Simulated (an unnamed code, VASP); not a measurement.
ScInSbP3: VASP beside the unnamed code

```
CELL_PARAMETERS angstrom
4.84863 0.00000 0.00000
-2.42432 4.19904 0.00000
0.00000 0.00000 7.13235
ATOMIC_POSITIONS crystal
Sc 0.33333 0.66667 0.50000
In 0.00000 0.00000 0.50000
Sb 0.33333 0.66667 0.00000
P 0.66667 0.33333 0.16846
P 0.66667 0.33333 0.83154
P 0.66667 0.33333 0.50000
```

Alike in both runs: functional PBE; k mesh 6 × 6 × 2; occupations gaussian, width 0.1 eV; no spin polarisation.

The unnamed code relaxed the structure, and its values are those at the end. VASP's run is a single point on that final structure, the one shown.

```csv
,VASP,unnamed code
version,VASP 6.6.1,unnamed code
potentials or method,"VASP PAW PBE potentials, release 64 (Sc_sv, In_d, Sb, P)","scalar-relativistic, plane waves, PAW"
plane-wave cutoff (eV),520,420
valence electrons in the cell,44,54
```

```tsv
	VASP	unnamed code	unnamed code less VASP
gap on the k mesh at the Fermi level (eV)	none	none	-
pressure (GPa)	0.0	0.0	+0.05
rms of the force components (eV/Å)	0.002	0.004	+0.0011
```

A gap of «none» marks a metal or a gap that the smearing closes. VASP's potentials hold 44 valence electrons a cell and the unnamed code's 54, so a difference there can come from the potentials and not from the codes.

The k mesh is coarse, so the values compare programs but aren't converged. Spin-orbit coupling is off throughout.

How long it took:

|  | VASP | unnamed code |
| --- | --- | --- |
| wall time | not given | 144 s |
| run on | 1 core | 1 thread |
| processor | virtual AMD Turin | AMD EPYC 7571 |
| launch command | `mpirun -np 1 vasp_std > vasp.out` | `dft run input.yaml --threads 1 --pin off --max-ram 2560MiB --backend cpu --events-out ev --progress --plain --runs-dir out` |

Each time is that of a single run on a shared host, so it is rough. The unnamed code's time covers its whole relaxation, of 6 steps. The unnamed code was a development build.
